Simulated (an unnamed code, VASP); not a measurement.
One calculation of ScRu3, two programs

File INCAR:

```
SYSTEM = ScRu3
  PREC = Accurate
  ENCUT = 600
  EDIFF = 1E-6
  ISMEAR = -1
  SIGMA = 0.05
  LREAL = .FALSE.
  LASPH = .TRUE.
  NELM = 150
  ALGO = Normal
  ISIF = 3
  LWAVE = .FALSE.
  LCHARG = .FALSE.
  LMAXMIX = 4
  LDAU = .TRUE.
  LDAUTYPE = 2
  LDAUL = 2 2
  LDAUU = 2 2
  LDAUJ = 0 0
  LDAUPRINT = 1
  GGA = PS
  IBRION = 2
  NSW = 60
  EDIFFG = -0.01
```

File KPOINTS:

```
regular mesh
0
G
  7 7 7
  0 0 0
```

File POSCAR:

```
ScRu3
1.0
   -1.9492590000      1.9492590000      4.0222910000
    1.9492590000     -1.9492590000      4.0222910000
    1.9492590000      1.9492590000     -4.0222910000
Ru Sc
3 1
Direct
    0.5000000000      0.5000000000      0.0000000000
    0.2500000000      0.7500000000      0.5000000000
    0.7500000000      0.2500000000      0.5000000000
    0.0000000000      0.0000000000      0.0000000000
```

The input input.yaml:

```yaml
crystal:
  lattice:
    - [-1.949259, 1.949259, 4.022291]
    - [1.949259, -1.949259, 4.022291]
    - [1.949259, 1.949259, -4.022291]
  atoms:
    - { symbol: Ru, position: [0.5, 0.5, 0.0] }
    - { symbol: Ru, position: [0.25, 0.75, 0.5] }
    - { symbol: Ru, position: [0.75, 0.25, 0.5] }
    - { symbol: Sc, position: [0.0, 0.0, 0.0] }
hamiltonian:
  xc: pbesol
  pseudopotentials: { kind: paw }
  hubbard:
    sites:
      - { species: Ru, l: d, u_eff: 2.0 }
      - { species: Sc, l: d, u_eff: 2.0 }
kpoints:
  mp_grid: { grid: [7, 7, 7] }
scf:
  occupations: { method: fermi_dirac, width: 0.05 }
output:
  forces: true
  stress: true
  eigenvalues: true
relax:
  f_tol: 0.01
  max_steps: 40
  cell: { stress_tol: 0.05 }
```

Alike in both runs: task relaxation of cell and atoms; functional PBEsol; k mesh 7 × 7 × 7; occupations fermi-dirac, width 0.05 eV; no spin polarisation; Hubbard terms Ru d U = 2.0 eV, Sc d U = 2.0 eV.

|  | VASP | unnamed code |
| --- | --- | --- |
| version | VASP 6.6.1 | unnamed code |
| potentials or method | VASP PAW PBE potentials, release 64 (Ru_pv, Sc_sv) | unnamed-code PAW |
| plane-wave cutoff (eV) | 600 | 420 |
| valence electrons in the cell | 53 | 59 |

```tsv
	VASP	unnamed code	unnamed code less VASP
gap on the k mesh at the Fermi level, each at its own relaxed structure (eV)	none	none	-
relaxed volume (Å³/atom)	14.71	14.70	-0.012
relaxed length of the cell vector where the two differ most in proportion (Å)	4.849	4.845	-0.0039
```

VASP's potentials were made for PBE, not for PBEsol. The programs project onto different local orbitals, so the same U acts differently, and such runs can settle in different states. A gap of «none» marks a metal or a gap that the smearing closes. VASP's potentials hold 53 valence electrons a cell and the unnamed code's 59, so a difference there can come from the potentials and not from the codes.

Noted on the unnamed code's run: the plane-wave basis is chosen anew once the cell has moved, so the energies of steps on either side of that aren't comparable.

Cost of the runs:

- unnamed code: 23 s of wall time on 2 threads of an Arm Neoverse V2, started by `dft run input.yaml --threads 2 --pin off --max-ram 5632MiB --backend cpu --events-out ev --progress --plain --runs-dir out`.

Each run was timed once on a host shared with other jobs, which can slow it. The unnamed code's time covers its whole relaxation, of 6 steps. The unnamed code was a development build. These times show the scale of the cost.
